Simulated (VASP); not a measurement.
## Si16Ge (a cell with a defect): single point with PBE

System: Si16Ge (a cell with a defect).

```xyz
17
Lattice="0.0000 5.4300 5.4300 5.4300 0.0000 5.4300 5.4300 5.4300 0.0000" Properties=species:S:1:pos:R:3 pbc="T T T"
Si    0.1007   -0.1066    0.1012
Si    1.3963    1.3516    1.3967
Si    2.6722    2.7525    0.0467
Si    4.0747    4.0249    1.3995
Si    2.7692    0.0652    2.7700
Si    4.1833    1.2447    4.1853
Si    5.3596    2.6544    2.7716
Si    6.6870    4.1555    4.1727
Si    0.0442    2.7503    2.6749
Si    1.4000    4.0240    4.0757
Si    2.6802    5.3854    2.6807
Si    3.9624    6.9020    3.9666
Si    2.7711    2.6541    5.3601
Si    4.1690    4.1524    6.6863
Si    5.2837    5.5790    5.2873
Si    6.6986    6.6945    6.6947
Ge    7.9633    8.3301    7.9670
```

```
Program             : VASP 6.6.1
Task                : single point
Functional          : PBE
Potentials or basis : VASP PAW PBE potentials, release 64 (Si, Ge_d)
Cutoff              : 520 eV
k mesh              : 2 × 2 × 2
Occupations         : gaussian, width 0.02 eV
Spin                : no spin polarisation
```

```yaml
Pressure: 6.4 GPa
Largest_force: 0.309 eV/Å
Band_gap_on_the_k_mesh: zero (bands 39 and 40 overlap by 0.22 eV)
```

Forces on the atoms (eV/Å):
```
Si  -0.054  0.051 -0.055
Si  -0.033  0.024 -0.033
Si   0.006 -0.008 -0.026
Si  -0.024  0.029 -0.030
Si  -0.036  0.022 -0.037
Si  -0.047  0.051 -0.047
Si  -0.024  0.032 -0.035
Si   0.011 -0.022 -0.087
Si  -0.027 -0.008  0.007
Si  -0.029  0.028 -0.024
Si   0.012  0.030  0.011
Si   0.099 -0.095  0.101
Si  -0.034  0.033 -0.025
Si  -0.089 -0.024  0.010
Si   0.070 -0.065  0.073
Si   0.019  0.097  0.018
Ge   0.179 -0.175  0.180
```

Stress tensor (GPa, compression positive):
```
 6.40  0.26 -0.12
 0.26  6.22  0.22
-0.12  0.22  6.45
```

Levels at points of the mesh, in eV from the Fermi level:
```
           k point  band 35  band 36  band 37  band 38  band 39  band 40  band 41  band 42  band 43  band 44
(0.00, 0.00, 0.00)    -1.68    -0.91    -0.77    -0.75    -0.46    -0.20    -0.20    -0.01     0.02     0.43
(0.50, 0.00, 0.00)    -1.54    -1.52    -1.51    -1.37    -0.26     0.30     0.66     0.76     0.83     1.22
(0.00, 0.50, 0.00)    -1.49    -1.48    -1.47    -1.46    -0.37     0.37     0.39     1.01     1.02     1.12
(0.00, 0.00, 0.50)    -1.54    -1.52    -1.51    -1.37    -0.26     0.29     0.67     0.76     0.84     1.22
(0.50, 0.50, 0.50)    -1.53    -1.52    -1.51    -1.36    -0.26     0.28     0.68     0.76     0.84     1.22
(0.50, 0.50, 0.00)    -2.15    -2.03    -1.89    -1.24     0.02     0.60     1.04     1.13     1.21     1.85
(0.00, 0.50, 0.50)    -2.14    -2.03    -1.90    -1.25     0.02     0.60     1.04     1.13     1.20     1.85
(0.50, 0.00, 0.50)    -2.13    -2.03    -1.92    -1.26     0.03     0.61     1.04     1.12     1.19     1.87
```

It took 3.3 min on 1 thread of Intel(R) Xeon(R) 6975P-C (Granite Rapids) (shared host), peak memory 0.49 GiB.

Caveat: the k points lie up to 0.50 Å⁻¹ apart.
